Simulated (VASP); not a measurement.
# Ru in VASP: notebook, part 2 of 2

VASP 6.6.1. The steps go on from the part before.

### 4 Single point, PBE+D3(BJ)

This run uses another cell than the first one.

The input, INCAR:

```
PREC = Accurate
ENCUT = 520
EDIFF = 1E-7
ISMEAR = 0
SIGMA = 0.1
LREAL = Auto
LASPH = True
NELM = 80
ALGO = Fast
ISIF = 2
LWAVE = False
LCHARG = True
LDIPOL = True
IDIPOL = 3
DIPOL = 0.5 0.5 0.500
GGA = PE
IVDW = 12
LELF = True
LVHAR = True
LVACPOTAV = True
NBANDS = 126
```

The input, KPOINTS:

```
regular mesh
0
Gamma
  4 4 1
```

The input, POSCAR:

```
Ru
1.0
    5.3951895500      0.0000000000      0.0000000000
   -2.6975947750      4.6723712085      0.0000000000
    0.0000000000      0.0000000000     22.3987269957
Ru
16
Direct
    0.3333333333      0.1666666667      0.3571631549
    0.3333333333      0.6666666667      0.3571631549
    0.8333333333      0.1666666667      0.3571631549
    0.8333333333      0.6666666667      0.3571631549
    0.1666666667      0.3333333333      0.4523877183
    0.1666666667      0.8333333333      0.4523877183
    0.6666666667      0.3333333333      0.4523877183
    0.6666666667      0.8333333333      0.4523877183
    0.3333333333      0.1666666667      0.5482486494
    0.3333333333      0.6666666667      0.5482486494
    0.8333333333      0.1666666667      0.5482486494
    0.8333333333      0.6666666667      0.5482486494
    0.1666666667      0.3333333333      0.6405127191
    0.1666666667      0.8333333333      0.6405127191
    0.6666666667      0.3333333333      0.6405127191
    0.6666666667      0.8333333333      0.6405127191
```

Potentials or basis: VASP PAW PBE potentials, release 64 (Ru_pv).

On the command line:

```
$ cat potpaw_PBE.64/Ru_pv/POTCAR > POTCAR
$ mpirun -np 1 vasp_std > vasp.out
```

OUTCAR:

```text
PREC = Accurate
   ENCUT = 520
   EDIFF = 1E-7
   ISMEAR = 0
   LREAL = Auto
   LASPH = True
   NELM = 80
   ISIF = 2
   GGA = PE
   IVDW = 12
 IVDW          = 12

 ion  position               nearest neighbor table
   1  0.333  0.167  0.357-   5 2.64   6 2.64   7 2.64   4 2.70   2 2.70   2 2.70   4 2.70   3 2.70
                             3 2.70
   2  0.333  0.667  0.357-   6 2.64   5 2.64   8 2.64   3 2.70   1 2.70   1 2.70   3 2.70   4 2.70
                             4 2.70
   3  0.833  0.167  0.357-   7 2.64   8 2.64   5 2.64   4 2.70   2 2.70   4 2.70   2 2.70   1 2.70
                             1 2.70
   4  0.833  0.667  0.357-   8 2.64   7 2.64   6 2.64   3 2.70   1 2.70   3 2.70   1 2.70   2 2.70
                             2 2.70
   5  0.167  0.333  0.452-   1 2.64   2 2.64   3 2.64   9 2.65  10 2.65  11 2.65   8 2.70   6 2.70
                             6 2.70   8 2.70   7 2.70   7 2.70
   6  0.167  0.833  0.452-   2 2.64   1 2.64   4 2.64  10 2.65   9 2.65  12 2.65   7 2.70   5 2.70
                             5 2.70   7 2.70   8 2.70   8 2.70
   7  0.667  0.333  0.452-   3 2.64   4 2.64   1 2.64  11 2.65  12 2.65   9 2.65   8 2.70   6 2.70
                             8 2.70   6 2.70   5 2.70   5 2.70
   8  0.667  0.833  0.452-   4 2.64   3 2.64   2 2.64  12 2.65  11 2.65  10 2.65   7 2.70   5 2.70
                             7 2.70   5 2.70   6 2.70   6 2.70
   9  0.333  0.167  0.548-  13 2.59  14 2.59  15 2.59   5 2.65   6 2.65   7 2.65  12 2.70  10 2.70
[... 22 lines left out ...]
 A1 = (   5.3951895500,   0.0000000000,   0.0000000000)
 A2 = (  -2.6975947750,   4.6723712085,   0.0000000000)
 A3 = (   0.0000000000,   0.0000000000,  22.3987269957)

Analysis of symmetry for initial positions (statically):
=====================================================================
 Subroutine PRICEL returns following result:

  LATTYP: Found a hexagonal cell.
 ALAT       =     2.6975947750
 C/A-ratio  =     8.3032215228

  Lattice vectors:

 A1 = (   2.6975947750,   0.0000000000,   0.0000000000)
 A2 = (  -1.3487973875,   2.3361856043,   0.0000000000)
 A3 = (   0.0000000000,   0.0000000000,  22.3987269957)

   4 primitive cells build up your supercell.

 Routine SETGRP: Setting up the symmetry group for a
 hexagonal supercell.

 Subroutine GETGRP returns: Found  6 space group operations
 (whereof  6 operations were pure point group operations)
 out of a pool of 24 trial point group operations.

The static configuration has the point symmetry C_3v.

Analysis of symmetry for dynamics (positions and initial velocities):
=====================================================================
 Subroutine PRICEL returns following result:

  LATTYP: Found a hexagonal cell.
 ALAT       =     2.6975947750
 C/A-ratio  =     8.3032215228

  Lattice vectors:

 A1 = (   2.6975947750,   0.0000000000,   0.0000000000)
 A2 = (  -1.3487973875,   2.3361856043,   0.0000000000)
 A3 = (   0.0000000000,   0.0000000000,  22.3987269957)

   4 primitive cells build up your supercell.

 Routine SETGRP: Setting up the symmetry group for a
 hexagonal supercell.

 Subroutine GETGRP returns: Found  6 space group operations
 (whereof  6 operations were pure point group operations)
 out of a pool of 24 trial point group operations.

The dynamic configuration has the point symmetry C_3v.

 Subroutine INISYM returns: Found  6 space group operations
 (whereof  6 operations are pure point group operations),
 and found     4 'primitive' translations

[... 62 lines left out ...]
   dimension x,y,z NGX =    40 NGY =   40 NGZ =  168
   dimension x,y,z NGXF=    80 NGYF=   80 NGZF=  336
   ions per type =              16
   NGX,Y,Z   is equivalent  to a cutoff of  12.33, 12.33, 12.47 a.u.
   NGXF,Y,Z  is equivalent  to a cutoff of  24.65, 24.65, 24.94 a.u.
 SYSTEM =  unknown system
   PREC   = accura    normal or accurate (medium, high low for compatibility)
   ISTART =      0    job   : 0-new  1-cont  2-samecut
   ICHARG =      2    charge: 1-file 2-atom 10-const
   ISPIN  =      1    spin polarized calculation?
   LNONCOLLINEAR =      F non collinear calculations
   LSORBIT =      F    spin-orbit coupling
   LASPH  =      T    aspherical Exc in radial PAW
   ENCUT  =  520.0 eV  38.22 Ry    6.18 a.u.  10.03 10.03 41.65*2*pi/ulx,y,z
   NELM   =     80;   NELMIN=  2; NELMDL= -5     # of ELM steps
   EDIFF  = 0.1E-06   stopping-criterion for ELM
   LREAL  =      T    real-space projection
   EDIFFG = 0.1E-05   stopping-criterion for IOM
   NSW    =      0    number of steps for IOM
   IBRION =     -1    ionic relax: 0-MD 1-quasi-New 2-CG
   NFREE  =      0    steps in history (QN), initial steepest desc. (CG)
   ISIF   =      2    stress and relaxation
   ISYM   =      2    0-nonsym 1-usesym 2-fastsym
   POTIM  = 0.5000    time-step for ionic-motion
   TEBEG  =    0.0;   TEEND  =   0.0 temperature during run
   PSTRESS=    0.0 pullay stress
   NELECT =     224.0000    total number of electrons
   NUPDOWN=      -1.0000    fix difference up-down
   EMIN   =  10.00;   EMAX   =-10.00  energy-range for DOS
   EFERMI =   0.00;   METHOD = LEGACY
   ISMEAR =     0;   SIGMA  =   0.10  broadening in eV -4-tet -1-fermi 0-gaus
   EFERMI_NEDOS =   21; number of points for ismear=-14 and -15
   IALGO  =     68    algorithm
   IMIX   =      4    mixing-type and parameters
     AMIX     =   0.40;   BMIX     =  1.00
     AMIX_MAG =   1.60;   BMIX_MAG =  1.00
  volume/ion in A,a.u.               =      35.29       238.15
  Fermi-wavevector in a.u.,A,eV,Ry     =   1.202915  2.273180 19.687701  1.447005
  Thomas-Fermi vector in A             =   2.338683
   LORBIT       =      0    0 simple, 1 ext, 2 COOP (PROOUT), +10 PAW based schemes
   GGA     = PE    functional components
   LHFCALC =     F    Hartree Fock is set to
   AEXX    =    0.0000 exact exchange contribution
   IVDW    =    12    specifies the selected vdW correction
   LEPSILON=     F    determine dielectric tensor
   LRPA    =     F    only Hartree local field effects (RPA)
 non-spin polarized calculation
 RMM-DIIS sequential band-by-band and
 Gauss-broadening in eV      SIGMA  =   0.10
  energy-cutoff  :      520.00
  volume of cell :      564.63
 maximum number of plane-waves:     15238
   NGX = 21   NGY = 21   NGZ = 83

 dipolmoment           0.000000      0.000000      0.094575 electrons x Angstroem

 number of electron     224.0000026 magnetization

 dipolmoment           0.000000      0.000000     -0.005646 electrons x Angstroem

 Free energy of the ion-electron system (eV)
  ---------------------------------------------------
  ext. energy  EPLUGINS =         0.00000000
  ---------------------------------------------------
  free energy    TOTEN  =      -139.37315241 eV

  energy without entropy =     -139.21752360  energy(sigma->0) =     -139.29533801

 E-fermi :   1.9521     XC(G=0):  -6.3106

 val. band max:        1.9411292106   @ k =   0.5000   0.0000   0.0000
 cond. band min:       1.9809490300   @ k =   0.5000   0.0000   0.0000
 fundamental gap:      0.0398198195
 Fermi energy:         1.9520560748

 k-point     1 :       0.0000    0.0000    0.0000
  band No.  band energies     occupation
      1     -41.7476      2.00000
      2     -41.7476      2.00000
      3     -41.7476      2.00000
      4     -41.7139      2.00000
      5     -41.6627      2.00000
      6     -41.6627      2.00000
[... 497 lines left out ...]
    123       2.7717      0.00000
    124       3.0041      0.00000
 [bands above 124 left out]

------------------------ aborting loop because EDIFF is reached ----------------------------------------

 Edisp (eV)   -7.37935

 E8    (eV) :    -3.4923

  FORCE on cell =-STRESS in cart. coord.  units (eV):
  Direction    XX          YY          ZZ          XY          YZ          ZX
  --------------------------------------------------------------------------------------
  -------------------------------------------------------------------------------------
  Total     -12.08532   -12.08532    -5.28807     0.00000     0.00000     0.00000
  in kB     -34.29268   -34.29268   -15.00516     0.00000     0.00000     0.00000
  external pressure =      -27.86 kB  Pullay stress =        0.00 kB

 VOLUME and BASIS-vectors are now :
 -----------------------------------------------------------------------------
  energy-cutoff  :      520.00
  volume of cell :      564.63
      direct lattice vectors                 reciprocal lattice vectors
     5.395189550  0.000000000  0.000000000     0.185350300  0.107012045  0.000000000
    -2.697594775  4.672371209  0.000000000     0.000000000  0.214024091  0.000000000
     0.000000000  0.000000000 22.398726996     0.000000000  0.000000000  0.044645394

 POSITION                                       TOTAL-FORCE (eV/Angst)
 -----------------------------------------------------------------------------------
      1.34880      0.77873      8.00000         0.000000     -0.000000      0.605643
     -0.00000      3.11491      8.00000        -0.000000     -0.000000      0.605643
      4.04639      0.77873      8.00000        -0.000000     -0.000000      0.605643
      2.69759      3.11491      8.00000        -0.000000     -0.000000      0.605643
      0.00000      1.55746     10.13291         0.000000     -0.000000     -0.606205
     -1.34880      3.89364     10.13291         0.000000      0.000000     -0.606205
[... 8 lines left out ...]
      2.69759      1.55746     14.34667        -0.000000     -0.000000      0.020578
      1.34880      3.89364     14.34667        -0.000000     -0.000000      0.020578
 -----------------------------------------------------------------------------------
    total drift:                               -0.000000     -0.000000      0.000051

  FREE ENERGIE OF THE ION-ELECTRON SYSTEM (eV)
  ---------------------------------------------------
  free  energy   TOTEN  =      -146.7524999196 eV

  energy  without entropy=     -146.5968711045  energy(sigma->0) =     -146.67468551

 vacuum level on the upper side and lower side of the slab         6.912         6.953
```

Run time: 20 min. Hardware: 1 thread of Intel Xeon 8481C, shared host; peak memory 0.67 GiB.

What came out:

```yaml
Free_energy: -146.7525 eV
Largest_force: 0.606 eV/Å
Band_gap_on_the_k_mesh: zero (bands 112 and 113 overlap by 1.24 eV)
Dispersion_energy_per_atom: -0.461 eV
```

Forces on the atoms (eV/Å):
```
Ru   0.000  0.000  0.606
Ru   0.000  0.000  0.606
Ru   0.000  0.000  0.606
Ru   0.000  0.000  0.606
Ru   0.000  0.000 -0.606
Ru   0.000  0.000 -0.606
Ru   0.000  0.000 -0.606
Ru   0.000  0.000 -0.606
Ru   0.000  0.000 -0.020
Ru   0.000  0.000 -0.020
Ru   0.000  0.000 -0.020
Ru   0.000  0.000 -0.020
Ru   0.000  0.000  0.021
Ru   0.000  0.000  0.021
Ru   0.000  0.000  0.021
Ru   0.000  0.000  0.021
```

### 5 The runs side by side

```tsv
task	cell	atoms held fixed (from 0)	gap on the mesh (eV)	largest force (eV/Å)
single point	a = 5.395, b = 5.395, c = 24.399 Å, angles 90.0, 90.0, 120.0°, 16 atoms, atomic positions A	-	none	0.62
relaxation of the atoms	atoms relaxed from a = 5.395, b = 5.395, c = 22.399 Å, angles 90.0, 90.0, 120.0°, 16 atoms, atomic positions B	[0, 1, 2, 3, 4, 5, 6, 7]	none	-
single point	a = 5.395, b = 5.395, c = 22.399 Å, angles 90.0, 90.0, 120.0°, 16 atoms, atomic positions C	-	none	0.61
```

Alike in all rows: level PBE+D3(BJ); potentials or basis VASP PAW PBE potentials, release 64 (Ru_pv); no spin polarisation; k mesh 4 × 4 × 1; cutoff (eV) 520; smearing gaussian 0.1 eV.

Absolute energies hang on the potentials; compare differences alone.

The gap in the log of VASP goes by the Fermi energy; the results here count the filled bands.